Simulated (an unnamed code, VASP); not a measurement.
# One calculation of Ge2As, two programs

INCAR

```
PREC = Accurate ; ENCUT = 600
EDIFF = 1E-6 ; ISMEAR = 0
SIGMA = 0.1 ; LREAL = F
LASPH = T ; NELM = 60
ALGO = Normal ; ISIF = 3
LWAVE = F ; LCHARG = F
GGA = PE ; IBRION = 2
NSW = 90 ; EDIFFG = -0.04
```

File KPOINTS:

```
regular mesh
0
Gamma
  6 6 6
```

The input POSCAR:

```
Ge2As
1.0
    0.0000000000      3.0201735495      3.0201735495
    3.0201735495      0.0000000000      3.0201735495
    3.0201735495      3.0201735495      0.0000000000
Ge As
2 1
Direct
    0.2500000000      0.2500000000      0.2500000000
    0.7500000000      0.7500000000      0.7500000000
    0.0000000000      0.0000000000      0.0000000000
```

Input for the unnamed code:

```yaml
crystal:
  lattice:
    - [0.0, 3.0201735495, 3.0201735495]
    - [3.0201735495, 0.0, 3.0201735495]
    - [3.0201735495, 3.0201735495, 0.0]
  atoms:
    - { symbol: Ge, position: [0.25, 0.25, 0.25] }
    - { symbol: Ge, position: [0.75, 0.75, 0.75] }
    - { symbol: As, position: [0.0, 0.0, 0.0] }
basis:
  ecutwfc: 420
kpoints:
  mp_grid: { grid: [6, 6, 6] }
hamiltonian:
  xc: pbe
scf:
  occupations: { method: gaussian, width: 0.1 }
  lower_state_search: "off"
output:
  forces: true
  stress: true
  eigenvalues: true
relax:
  adjacent_minimum: "off"
  f_tol: 0.04
  max_steps: 70
  cell: { stress_tol: 0.4 }
```

Alike in both runs: task relaxation of cell and atoms; functional PBE; k mesh 6 × 6 × 6; occupations gaussian, width 0.1 eV; no spin polarisation.

```csv
,VASP,unnamed code
version,VASP 6.6.1,unnamed code
potentials or method,"VASP PAW PBE potentials, release 64 (Ge_d, As), cutoff 600 eV","scalar-relativistic, plane waves, PAW"
valence electrons in the cell,33,43
```

VASP gave:

| Property | Result |
| --- | --- |
| gap on the k mesh at the Fermi level, each at its own relaxed structure (eV) | none |
| relaxed volume (Å³/atom) | 22.75 |
| relaxed length of the cell vector where the two differ most in proportion (Å) | 4.587 |

Task: Which values does the unnamed code return?

Result: gap on the k mesh at the Fermi level, each at its own relaxed structure (eV): none; relaxed volume (Å³/atom): 22.73; relaxed length of the cell vector where the two differ most in proportion (Å): 4.586.

A gap of «none» marks a metal or a gap that the smearing closes. VASP's potentials hold 33 valence electrons a cell and the unnamed code's 43, so a difference there can come from the potentials and not from the codes.

Noted on VASP's run: the volume moved by over 15 %.

Time and hardware:

- unnamed code: 9.5 s of wall time on 1 thread of an Arm Neoverse V1, started by `dft run input.yaml --threads 1 --pin off --max-ram 2560MiB --backend cpu --events-out ev --progress --plain --runs-dir out`.

Each time is that of a single run on a shared host, so it is rough. The unnamed code's time covers its whole relaxation, of 5 steps. The unnamed code was a development build.
